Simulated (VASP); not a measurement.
# Sn: single point with LDA

The system is Sn.

```xyz
1
Lattice="-1.8615 1.8615 1.8615 1.8615 -1.8615 1.8615 1.8615 1.8615 -1.8615" Properties=species:S:1:pos:R:3 pbc="T T T"
Sn    0.0000    0.0000    0.0000
```

This isn't the form of Sn at room conditions, which is tetragonal (white tin).

| Property | Result |
| --- | --- |
| Program | VASP 6.6.1 |
| Task | single point |
| Functional | LDA |
| Potentials or basis | VASP PAW LDA potentials, release 64 (Sn_d) |
| Cutoff | 500 eV |
| k mesh | 18 × 18 × 18 |
| Occupations | methfessel-paxton, width 0.05 eV |
| Spin | no spin polarisation |

| Item | Value |
| --- | --- |
| Pressure | -0.6 GPa |
| Band gap on the k mesh | zero (bands 7 and 8 overlap by 10.93 eV) |

Levels at points of the mesh, in eV from the Fermi level:
```csv
k point,band 3,band 4,band 5,band 6,band 7,band 8,band 9,band 10,band 11,band 12
"(0.00, 0.00, 0.00)",-21.46,-21.30,-21.30,-11.46,8.35,8.35,8.35,12.34,12.34,12.34
"(0.50, 0.00, 0.00)",-21.30,-21.30,-21.20,-6.50,-4.64,3.74,5.61,8.36,8.57,15.45
"(0.50, 0.50, 0.50)",-21.22,-21.22,-21.22,-2.27,-0.53,-0.53,-0.53,3.97,3.97,18.51
```

Wall time 22 s on 1 thread of Intel Xeon 8481C (shared host), peak memory 0.17 GiB.

Caveat: spin-orbit coupling is left out, which moves the levels of the heavy elements.
